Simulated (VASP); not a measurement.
Wanted: the native input for a VASP 6.6.1 run.

```yaml
Task: single point
Functional: PBE
Potentials_or_basis: VASP PAW PBE potentials, release 64 (Zn, Pt_sv_GW, F_h)
Cutoff: 1350 eV
k_mesh: 4 × 4 × 4
Occupations: gaussian, width 0.1 eV
Spin: no spin polarisation
Dipole_correction: no
Further_INCAR_settings: ALGO = Normal; EDIFF = 1e-06; NBANDS = 52
```

The structure of Zn2PtF6 lies in POSCAR:

```
Zn2PtF6
1.0
    0.0000000000      4.0470149061      4.0470149061
    4.0470149061      0.0000000000      4.0470149061
    4.0470149061      4.0470149061      0.0000000000
Zn Pt F
2 1 6
Direct
    0.2500000000      0.2500000000      0.2500000000
    0.7500000000      0.7500000000      0.7500000000
    0.0000000000      0.0000000000      0.0000000000
    0.2416630528      0.7583369472      0.2416630528
    0.2416630528      0.7583369472      0.7583369472
    0.7583369472      0.7583369472      0.2416630528
    0.7583369472      0.2416630528      0.2416630528
    0.2416630528      0.2416630528      0.7583369472
    0.7583369472      0.2416630528      0.7583369472
```

The cell was generated, and may not be a known phase.

One way to write it, as run:

INCAR

```
SYSTEM = Zn2PtF6
PREC = Accurate
ENCUT = 1350
EDIFF = 1E-6
ISMEAR = 0
SIGMA = 0.1
LREAL = .FALSE.
LASPH = .TRUE.
NELM = 120
ALGO = Normal
ISIF = 2
LWAVE = .FALSE.
LCHARG = .TRUE.
GGA = PE
LELF = .TRUE.
LVHAR = .TRUE.
NBANDS = 52
GGA_COMPAT = .FALSE.
```

KPOINTS

```
regular mesh
0
G
  4 4 4
  0 0 0
```

Potentials or basis: VASP PAW PBE potentials, release 64 (Zn, Pt_sv_GW, F_h).

Run with:

```console
$ cat potpaw_PBE.64/Zn/POTCAR potpaw_PBE.64/Pt_sv_GW/POTCAR potpaw_PBE.64/F_h/POTCAR > POTCAR
$ mpirun -np 1 vasp_std > vasp.out
```

It gave:

The pressure is -0.1 GPa and the largest force is 0.035 eV/Å. The band gap on the k mesh is zero (bands 42 and 43 overlap by 0.63 eV).

Caveat: spin-orbit coupling is left out, which moves the levels of the heavy elements.

Run time: 6.1 min on 1 thread of AMD EPYC 7R13 Processor (Zen 3) (shared host), peak memory 0.8 GiB.
